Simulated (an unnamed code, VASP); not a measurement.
One calculation of Si, two programs

Contents of INCAR:

```
ALGO = Normal
EDIFF = 1E-6
ENCUT = 520
ISIF = 2
ISMEAR = 0
LASPH = T
LCHARG = F
LREAL = F
LWAVE = F
NBANDS = 16
NELM = 80
PREC = Accurate
SIGMA = 0.02
```

Contents of KPOINTS:

```
k-points
0
Gamma
  12 12 6
```

Contents of POSCAR:

```
Si
1.0
    3.8590051116      0.0000000000      0.0000000000
   -1.9295025558      3.3419964599      0.0000000000
    0.0000000000      0.0000000000      6.2571300522
Si
4
Direct
    0.3333333333      0.6666666667      0.0617033206
    0.6666666667      0.3333333333      0.5617033206
    0.3333333333      0.6666666667      0.4382966794
    0.6666666667      0.3333333333      0.9382966794
```

Input for the unnamed code:

```yaml
crystal:
  lattice:
    - [3.8590051116, 0.0, 0.0]
    - [-1.9295025558, 3.3419964599, 0.0]
    - [0.0, 0.0, 6.2571300522]
  atoms:
    - { symbol: Si, position: [0.3333333333, 0.6666666667, 0.0617033206] }
    - { symbol: Si, position: [0.6666666667, 0.3333333333, 0.5617033206] }
    - { symbol: Si, position: [0.3333333333, 0.6666666667, 0.4382966794] }
    - { symbol: Si, position: [0.6666666667, 0.3333333333, 0.9382966794] }
basis:
  ecutwfc: 420
kpoints:
  mp_grid: { grid: [12, 12, 6] }
  band_path: { path: [VBM, CBM], npoints: 2 }
hamiltonian:
  xc: lda
scf:
  occupations: { method: gaussian, width: 0.02 }
output:
  forces: true
  stress: true
  eigenvalues: true
checkpoint:
  read: start.run
  write: ck
  compress: false
  write_wavefunctions: false
  write_every: 100000
```

Alike in both runs: task single point; functional LDA; k mesh 12 × 12 × 6; occupations gaussian, width 0.02 eV; no spin polarisation.

|  | VASP | unnamed code |
| --- | --- | --- |
| version | VASP 6.6.1 | unnamed code |
| potentials or method | VASP PAW LDA potentials, release 64 (Si) | scalar-relativistic, plane waves, PAW |
| plane-wave cutoff (eV) | 520 | 420 |
| valence electrons in the cell | 16 | 16 |

VASP gave:

* gap on the k mesh at the Fermi level (eV): 0.26
* least direct gap on the mesh (eV): 0.73
* pressure (GPa): -2.2
* traceless stress, the component that is largest in VASP (GPa): 2.22

Question: Which values does the unnamed code return?

Answer: gap on the k mesh at the Fermi level (eV): 0.26; least direct gap on the mesh (eV): 0.72; pressure (GPa): -2.2; traceless stress, the component that is largest in VASP (GPa): 2.21.

LDA's correlation is that of Perdew and Zunger in VASP and of Perdew and Wang (1992) in the unnamed code.

Cost of the runs:

|  | unnamed code | VASP |
| --- | --- | --- |
| wall time | 7.6 s | not given |
| run on | 1 thread | 1 core |
| processor | Arm Neoverse V1 | Intel Xeon Platinum 8488C (Sapphire Rapids) |
| launch command | `dft run input.yaml --threads 1 --pin off --max-ram 2560MiB --backend cpu --events-out ev --progress --plain --runs-dir out` | `mpirun -np 1 vasp_std > vasp.out` |

Each run was timed once on a shared host, so it is rough. A time includes anything else that the run computed. The unnamed code was a development build.
